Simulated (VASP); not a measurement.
Lu: relaxation of cell and atoms with r2SCAN+rVV10

The system is Lu.

```
CELL_PARAMETERS angstrom
-1.95411 1.95411 1.95411
1.95411 -1.95411 1.95411
1.95411 1.95411 -1.95411
ATOMIC_POSITIONS crystal
Lu 0.00000 0.00000 0.00000
```

This isn't the form of Lu at room conditions, which is hcp.

```
Program                : VASP 6.6.1
Task                   : relaxation of cell and atoms
Functional             : r2SCAN
Dispersion             : rVV10
Potentials or basis    : VASP PAW PBE potentials, release 64 (Lu)
Cutoff                 : 600 eV
k mesh                 : 10 × 10 × 10
Occupations            : fermi-dirac, width 0.05 eV
Spin                   : no spin polarisation
Dipole correction      : no
Further INCAR settings : ALGO = Normal; EDIFF = 1e-07; IBRION = 2; EDIFFG = -0.01; NSW = 60; ISIF = 3
```

| Property | Result |
| --- | --- |
| Relaxed volume | 29.10 Å³/atom |
| Relaxed cell | a = 3.356 Å, b = 3.356 Å, c = 3.356 Å, α = 109.47°, β = 109.47°, γ = 109.47° |
| Space group after relaxing (to 0.1 Å) | Im-3m (No. 229) |
| Energy gained by relaxing | 1.8 meV/atom |
| Ionic steps | 4 |
| Pressure after relaxing | 0.0 GPa |
| Band gap on the k mesh | zero (an odd number of electrons rules out a gap without spin polarisation) |

The path:
```csv
step,energy change (eV),largest force (eV/Å),pressure (GPa),volume (Å³)
1,0.0000,0.0000,-1.00,29.85
2,-0.0018,0.0000,0.09,29.05
3,-0.0019,0.0000,-0.13,29.17
4,-0.0018,0.0000,0.01,29.10
```

Final structure:
```
CELL_PARAMETERS angstrom
-1.93762 1.93762 1.93762
1.93762 -1.93762 1.93762
1.93762 1.93762 -1.93762
ATOMIC_POSITIONS crystal
Lu 0.00000 0.00000 0.00000
```

Levels at points of the mesh, in eV from the Fermi level:
```tsv
k point	band 9	band 10	band 11	band 12	band 13	band 14	band 15	band 16
(0.00, 0.00, 0.00)	-5.25	-5.25	-5.25	-5.23	2.47	2.47	2.47	4.65
(0.50, 0.00, 0.00)	-5.26	-5.26	-5.24	-2.57	0.34	0.58	4.50	5.46
(0.50, 0.50, 0.50)	-5.25	-5.25	-5.25	-1.64	-1.64	6.04	6.04	6.04
```

Wall time 6 min on 1 thread of Intel(R) Xeon(R) 6975P-C (Granite Rapids), on a shared host, peak memory 0.29 GiB.

Caveat: the PAW data sets were made with another functional, which shifts forces and pressure a little; spin-orbit coupling is left out, which moves the levels of the heavy elements.
